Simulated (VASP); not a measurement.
Here is a VASP 6.6.1 calculation.

Contents of INCAR:

```
PREC = Accurate
ENCUT = 800
EDIFF = 1E-6
ISMEAR = 0
SIGMA = 0.1
LREAL = F
LASPH = T
NELM = 300
ALGO = All
ISIF = 2
LWAVE = F
LCHARG = F
GGA = PE
NBANDS = 27
GGA_COMPAT = F
LMAXMIX = 6
ISEARCH = 1
KPAR = 4
```

The input KPOINTS:

```
regular mesh
0
Gamma
  6 6 2
```

File POSCAR:

```
ErC4
1.0
    3.3080921400      0.0000000000      0.0000000000
   -1.6540460700      2.8648918300      0.0000000000
    0.0000000000      0.0000000000      8.4819803500
Er C
1 4
Direct
    0.0000000000      0.0000000000      0.0000000000
    0.5000000000      0.0000000000      0.5000000000
    0.0000000000      0.5000000000      0.5000000000
    0.5000000000      0.5000000000      0.5000000000
    0.0000000000      0.0000000000      0.5000000000
```

Potentials or basis: VASP PAW PBE potentials, release 64 (Er, C).

Run with:

```bash
$ cat potpaw_PBE.64/Er/POTCAR potpaw_PBE.64/C/POTCAR > POTCAR
$ mpirun -np 4 vasp_std > vasp.out
```

Task: What does it give for the band gap on the k mesh?

Result: Zero (bands 19 and 20 overlap by 0.02 eV).

Task: What does it give for the pressure?

Result: 10.1 GPa.

Stress tensor (GPa, compression positive):
```
15.95  0.00  0.00
 0.00 15.95  0.00
 0.00  0.00 -1.53
```

Caveat: the k points lie up to 0.37 Å⁻¹ apart; spin-orbit coupling is left out, which moves the levels of the heavy elements; semilocal functionals describe open f shells poorly, which spoils levels, moments and volumes. Spin polarisation is off, so any magnetic state and its effect on volume and gap are missing.

The PBE single point behind this (5 atoms in its input) took 4.3 min of wall time on 4 MPI ranks of Intel Xeon Platinum 8259CL (Skylake/Cascade Lake). The host was shared, so the time is rough.
